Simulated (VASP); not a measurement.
Runs of VASP 6.6.1 on Os. The structure is that of space group P6_3/mmc (No. 194), or close to it. The cells are those of the table. 

```csv
cell,gap on the mesh (eV),pressure (GPa)
"a = 2.801, b = 2.801, c = 4.416 Å, angles 90.0, 90.0, 120.0°, 2 atoms",none,-27.8
"a = 2.693, b = 2.693, c = 4.246 Å, angles 90.0, 90.0, 120.0°, 2 atoms",none,(a)
"a = 2.766, b = 2.766, c = 4.361 Å, angles 90.0, 90.0, 120.0°, 2 atoms",none,(b)
"a = 2.655, b = 2.655, c = 4.187 Å, angles 90.0, 90.0, 120.0°, 2 atoms",none,46.0
"a = 2.835, b = 2.835, c = 4.470 Å, angles 90.0, 90.0, 120.0°, 2 atoms",none,-37.6
"a = 2.616, b = 2.616, c = 4.125 Å, angles 90.0, 90.0, 120.0°, 2 atoms",none,78.1
"a = 2.730, b = 2.730, c = 4.305 Å, angles 90.0, 90.0, 120.0°, 2 atoms",none,0.5
```

Alike in all rows: task single point; level PBEsol; potentials or basis VASP PAW PBE potentials, release 64 (Os); no spin polarisation; k mesh 22 × 22 × 12; cutoff (eV) 520; smearing fermi-dirac 0.1 eV.

**Question.** Estimate the missing entries.

**Answer.** (a) 20.6; (b) -15.3.

Caveats: the PAW data sets were made with another functional, which shifts forces and pressure a little; spin-orbit coupling is left out, which moves the levels of the heavy elements; the cell stands under tension (at least some runs); the cell stands under pressure (at least some runs); the stress differs along the axes, from 76 to 82 GPa (at least some runs).

A k mesh can miss the band edges, and the runs leave out spin-orbit coupling on Os.

A gap of «none» marks levels without a gap at the run's occupations.

Time and hardware: 7 timed runs behind this (PBEsol single point; inputs of 2 atoms) took 67 s to 3.7 min of wall time each (median 84 s), on one MPI rank of AMD EPYC 7R43 (Zen 3). Launch command: `mpirun -np 1 vasp_std > vasp.out`. The hosts were shared, so the times are rough.
